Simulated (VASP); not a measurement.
Set up this calculation in VASP 6.6.1, as the native input.

* Task: single point
* Functional: PBEsol
* Potentials or basis: VASP PAW PBE potentials, release 64 (Si, C)
* Cutoff: 600 eV
* k mesh: 8 × 8 × 6
* Occupations: gaussian, width 0.01 eV
* Spin: no spin polarisation
* Dipole correction: no
* Further INCAR settings: ALGO = Normal; EDIFF = 1e-06; NBANDS = 16

The structure of SiC lies in POSCAR:

```
SiC
1.0
    3.0757714184      0.0000000000      0.0000000000
   -1.5378857092      2.6636961846      0.0000000000
    0.0000000000      0.0000000000      5.0222993595
Si C
2 2
Direct
    0.3333333333      0.6666666667      0.0043048128
    0.6666666667      0.3333333333      0.5043048128
    0.3333333333      0.6666666667      0.3806951872
    0.6666666667      0.3333333333      0.8806951872
```

This cell differs from its parent crystal: z stretched by -0.5 %, x and y held.

One way to write it, as run:

INCAR

```
SYSTEM = SiC
  PREC = Accurate
  ENCUT = 600
  EDIFF = 1E-6
  ISMEAR = 0
  SIGMA = 0.01
  LREAL = .False.
  LASPH = .True.
  NELM = 120
  ALGO = Normal
  ISIF = 2
  LWAVE = .False.
  LCHARG = .True.
  GGA = PS
  LELF = .True.
  LVHAR = .True.
  NBANDS = 16
  GGA_COMPAT = .False.
```

KPOINTS

```
regular mesh
0
Gamma
  8 8 6
  0 0 0
```

Potentials or basis: VASP PAW PBE potentials, release 64 (Si, C).

The run is started by

```bash
$ cat potpaw_PBE.64/Si/POTCAR potpaw_PBE.64/C/POTCAR > POTCAR
$ mpirun -np 1 vasp_std > vasp.out
```

Results of the run:

* Pressure: 1.4 GPa
* Band gap on the k mesh: 2.40 eV (least direct gap 3.82 eV)

Caveat: the cell differs from its parent crystal (z stretched by -0.5 %, x and y held); the PAW data sets were made with another functional, which shifts forces and pressure a little.

Run time: 41 s on 1 thread of Intel Xeon 8259CL (shared host), peak memory 0.18 GiB.
